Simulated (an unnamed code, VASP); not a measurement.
SrTi2O4: VASP beside the unnamed code

The input INCAR:

```
  PREC = Accurate
  ENCUT = 600
  EDIFF = 1E-6
  ISMEAR = 0
  SIGMA = 0.15
  LREAL = F
  LASPH = T
  NELM = 150
  ALGO = Normal
  ISIF = 3
  LWAVE = F
  LCHARG = F
  ISPIN = 2
  MAGMOM = 0 1 1 0 0 0 0
  LORBIT = 11
  LMAXMIX = 4
  GGA = PE
  IBRION = 2
  NSW = 36
  EDIFFG = -0.08
```

Contents of KPOINTS:

```
regular mesh
0
Gamma
  3 3 3
```

POSCAR

```
SrTi2O4
1.0
    2.1703699400      1.2530636700      6.9091542500
   -2.1703699400      1.2530636700      6.9091542500
    0.0000000000     -2.5061273400      6.9091542500
Sr Ti O
1 2 4
Direct
    0.0000000000      0.0000000000      0.0000000000
    0.0884066900      0.0884066900      0.0884066900
    0.9115933100      0.9115933100      0.9115933100
    0.2075384900      0.2075384900      0.2075384900
    0.7924615100      0.7924615100      0.7924615100
    0.3903127900      0.3903127900      0.3903127900
    0.6096872100      0.6096872100      0.6096872100
```

Input for the unnamed code:

```yaml
crystal:
  lattice:
    - [2.17036994, 1.25306367, 6.90915425]
    - [-2.17036994, 1.25306367, 6.90915425]
    - [0.0, -2.50612734, 6.90915425]
  atoms:
    - { symbol: Sr, position: [0.0, 0.0, 0.0] }
    - { symbol: Ti, position: [0.08840669, 0.08840669, 0.08840669], spin: 1.0 }
    - { symbol: Ti, position: [0.91159331, 0.91159331, 0.91159331], spin: 1.0 }
    - { symbol: O, position: [0.20753849, 0.20753849, 0.20753849] }
    - { symbol: O, position: [0.79246151, 0.79246151, 0.79246151] }
    - { symbol: O, position: [0.39031279, 0.39031279, 0.39031279] }
    - { symbol: O, position: [0.60968721, 0.60968721, 0.60968721] }
basis:
  ecutwfc: 420
kpoints:
  mp_grid: { grid: [3, 3, 3] }
hamiltonian:
  xc: pbe
scf:
  occupations: { method: gaussian, width: 0.15 }
  lower_state_search: "off"
output:
  forces: true
  stress: true
  eigenvalues: true
  populations: true
magnetization:
  spin_polarized: true
relax:
  adjacent_minimum: "off"
  f_tol: 0.08
  max_steps: 16
  cell: { stress_tol: 0.8 }
```

Change from the starting cell: species swapped into the K4HgP2 type (R-3m, No. 166).

Alike in both runs: task relaxation of cell and atoms; functional PBE; k mesh 3 × 3 × 3; occupations gaussian, width 0.15 eV; collinear spin.

```csv
,VASP,unnamed code
version,VASP 6.6.1,unnamed code
potentials or method,"VASP PAW PBE potentials, release 64 (Sr_sv, Ti_sv, O), cutoff 600 eV","scalar-relativistic, plane waves, PAW"
valence electrons in the cell,58,58
```

|  | VASP | unnamed code | unnamed code less VASP |
| --- | --- | --- | --- |
| gap on the k mesh at the Fermi level, each at its own relaxed structure (eV) | none | none | - |
| net moment per atom (μB) | 0.22 | 0.22 | -0.001 |
| size of the moment on the site where the two differ most (μB) | 0.70 | 0.54 | -0.155 |
| relaxed volume (Å³/atom) | 12.17 | 12.16 | -0.005 |
| relaxed length of the cell vector where the two differ most in proportion (Å) | 8.857 | 8.887 | +0.0305 |

Site moments also hang on the region over which each program counts them. A gap of «none» marks a metal or a gap that the smearing closes.

The k mesh is coarse, so the values compare programs but aren't converged. Noted on VASP's run: the volume moved by over 15 %.

Cost of the runs:

- unnamed code: 34 s of wall time on 1 thread of an Intel Xeon 6975P-C (Granite Rapids), started by `dft run input.yaml --threads 1 --pin off --max-ram 2560MiB --backend cpu --events-out ev --progress --plain --runs-dir out`.

Each time is that of a single run on a shared host, so it is rough. The unnamed code's time covers its whole relaxation, of 13 steps. The unnamed code was a development build.
